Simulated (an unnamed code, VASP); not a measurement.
# Two plane-wave programs on Si4O7

```
CELL_PARAMETERS angstrom
5.02807 0.00000 0.00000
0.00000 5.02807 0.00000
0.00000 0.00000 7.00887
ATOMIC_POSITIONS crystal
Si 0.29807 0.29807 0.00000
Si 0.20193 0.79807 0.25000
Si 0.70193 0.70193 0.50000
Si 0.79807 0.20193 0.75000
O 0.39805 0.73956 0.42838
O 0.76044 0.89805 0.67838
O 0.60195 0.26044 0.92838
O 0.73956 0.39805 0.57162
O 0.89805 0.76044 0.32162
O 0.22505 0.06521 0.25261
O 0.10195 0.23956 0.82162
```

Change from the starting cell: O vacancy; atom 10 moved 1.125 of the way to it and +0.450 Å across, host rigid.

Alike in both runs: task single point; functional PBEsol; k mesh 4 × 4 × 4; occupations gaussian, width 0.05 eV; no spin polarisation.

|  | VASP | unnamed code |
| --- | --- | --- |
| version | VASP 6.6.1 | unnamed code |
| potentials or method | VASP PAW PBE potentials, release 64 (Si, O) | scalar-relativistic, plane waves, PAW |
| plane-wave cutoff (eV) | 520 | 420 |
| valence electrons in the cell | 58 | 58 |

```csv
,VASP,unnamed code,unnamed code less VASP
gap on the k mesh at the Fermi level (eV),2.85,2.85,+0.002
least direct gap on the mesh (eV),2.91,2.91,-0.001
pressure (GPa),6.7,6.4,-0.25
"traceless stress, the component that is largest in VASP (GPa)",14.62,14.79,+0.177
rms of the force components (eV/Å),5.157,5.163,+0.0060
```

VASP's potentials were made for PBE, not for PBEsol, and the unnamed code warns of the same on its side. Atom by atom the forces differ by 0.033 eV/Å (rms over components). With one functional, cell and mesh, what is left measures potentials, basis and numerics.

Cost of the runs:

|  | VASP | unnamed code |
| --- | --- | --- |
| wall time | not given | 12 s |
| run on | 1 core | 4 threads |
| processor | virtual AMD Turin | Arm Neoverse V1 |
| launch command | `mpirun -np 1 vasp_std > vasp.out` | `dft run input.yaml --threads 4 --pin off --max-ram 8192MiB --backend cpu --events-out ev --progress --plain --runs-dir out` |

Each run was timed once on a host shared with other jobs, which can slow it. A run may also have computed things that aren't shown. The unnamed code was a development build.
